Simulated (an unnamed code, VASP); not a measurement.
One calculation of CuF3, two programs

```
Cu F
1.0
     3.78977    0.00000    3.75187
     0.00000    3.78977    3.75187
     0.00000    0.00000    7.50375
Cu F
2 6
Direct
  0.00000 0.00000 0.00000
  0.00000 0.00000 0.50000
  0.50000 0.00000 0.75000
  0.00000 0.00000 0.25000
  0.00000 0.50000 0.75000
  0.50000 0.00000 0.25000
  0.00000 0.00000 0.75000
  0.00000 0.50000 0.25000
```

Change from the starting cell: strain e3 = -0.01, atoms carried along.

Alike in both runs: task single point; functional PBE; k mesh 10 × 10 × 5; occupations gaussian, width 0.05 eV; collinear spin.

|  | VASP | unnamed code |
| --- | --- | --- |
| version | VASP 6.6.1 | unnamed code |
| potentials or method | VASP PAW PBE potentials, release 64 (Cu, F) | scalar-relativistic, plane waves, PAW |
| plane-wave cutoff (eV) | 520 | 420 |
| valence electrons in the cell | 64 | 80 |

```tsv
	VASP	unnamed code	unnamed code less VASP
gap on the k mesh at the Fermi level (eV)	0.25	0.33	+0.074
least direct gap on the mesh (eV)	0.47	0.57	+0.097
pressure (GPa)	1.3	1.0	-0.34
net moment per atom (μB)	0.00	0.00	0.000
size of the moment on the site where the two differ most (μB)	0.64	0.70	+0.063
```

Site moments also hang on the region over which each program counts them. VASP's potentials hold 64 valence electrons a cell and the unnamed code's 80, so a difference there can come from the potentials and not from the codes.

Time and hardware:

- unnamed code: 19 s of wall time on 2 threads of an Arm Neoverse V2, started by `dft run input.yaml --threads 2 --pin off --max-ram 2662MiB --backend cpu --events-out ev --progress --plain --runs-dir out`.

Each run was timed once on a shared host, so it is rough. A run may also have computed things that aren't shown. The unnamed code was a development build. These times show the scale of the cost.
